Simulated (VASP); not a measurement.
## SiO2: single point with PBE+D3(BJ)

The system is SiO2.

```xyz
9
Lattice="4.9153 0.0000 0.0000 -2.4576 4.2568 0.0000 0.0000 0.0000 5.4221" Properties=species:S:1:pos:R:3 pbc="T T T"
Si    2.3133   -0.0299    3.6022
Si   -1.1836    1.9746    1.8232
Si    1.3218    2.3050   -0.0033
O     0.2650    1.7697    1.1196
O     0.8983    3.7210    4.7424
O    -1.0735    2.9548    3.1424
O     1.4269    1.1671    4.2507
O     2.7373    2.6464    0.7224
O     3.1298    0.5236    2.2887
```

This cell differs from its parent crystal: atoms displaced along a vibrational mode.

- Program: VASP 6.6.1
- Task: single point
- Functional: PBE
- Dispersion: D3(BJ)
- Potentials or basis: VASP PAW PBE potentials, release 64 (Si, O)
- Cutoff: 600 eV
- k mesh: 6 × 6 × 4
- Occupations: gaussian, width 0.05 eV
- Spin: no spin polarisation
- Dipole correction: no
- Further INCAR settings: ALGO = Normal; EDIFF = 1e-06; NBANDS = 34

```json
{"Pressure": "-1.9 GPa", "Largest force": "0.420 eV/Å", "Band gap on the k mesh": "5.66 eV (least direct gap 5.85 eV)", "Dispersion energy per atom": "-0.143 eV"}
```

Forces in eV/Å, atoms in the order of the input:
```
Si  -0.029 -0.055 -0.078
Si  -0.028  0.049  0.031
Si   0.063  0.012  0.057
O    0.059  0.059  0.017
O   -0.177 -0.113 -0.060
O    0.109  0.146 -0.379
O   -0.044  0.009  0.033
O    0.026 -0.287  0.055
O    0.022  0.180  0.323
```

Stress tensor (GPa, compression positive):
```
-0.22 -2.04  1.39
-2.04 -3.18 -1.38
 1.39 -1.38 -2.18
```

Levels at points of the mesh, in eV from the valence-band top:
```tsv
k point	band 22	band 23	band 24	band 25	band 26	band 27
(0.00, 0.00, 0.00)	-0.93	-0.44	-0.18	5.66	9.00	9.25
(0.50, 0.00, 0.00)	-0.77	-0.32	-0.05	7.95	8.72	9.25
(0.00, 0.50, 0.00)	-0.80	-0.31	0.00	7.96	8.72	9.26
(0.50, 0.50, 0.00)	-0.66	-0.36	-0.32	7.82	8.68	9.22
(0.00, 0.00, 0.50)	-0.59	-0.17	-0.13	7.50	7.77	9.03
(0.50, 0.00, 0.50)	-0.83	-0.62	-0.21	8.45	8.83	9.38
(0.00, 0.50, 0.50)	-0.78	-0.63	-0.20	8.52	8.78	9.40
(0.50, 0.50, 0.50)	-0.84	-0.58	-0.29	8.17	9.05	9.38
```

Run time: 7.2 min on 1 thread of Oxide Virtual Turin-like Processor, with other jobs on the host, peak memory 0.39 GiB.

Caveat: the cell differs from its parent crystal (atoms displaced along a vibrational mode). A k mesh can miss the band edges.
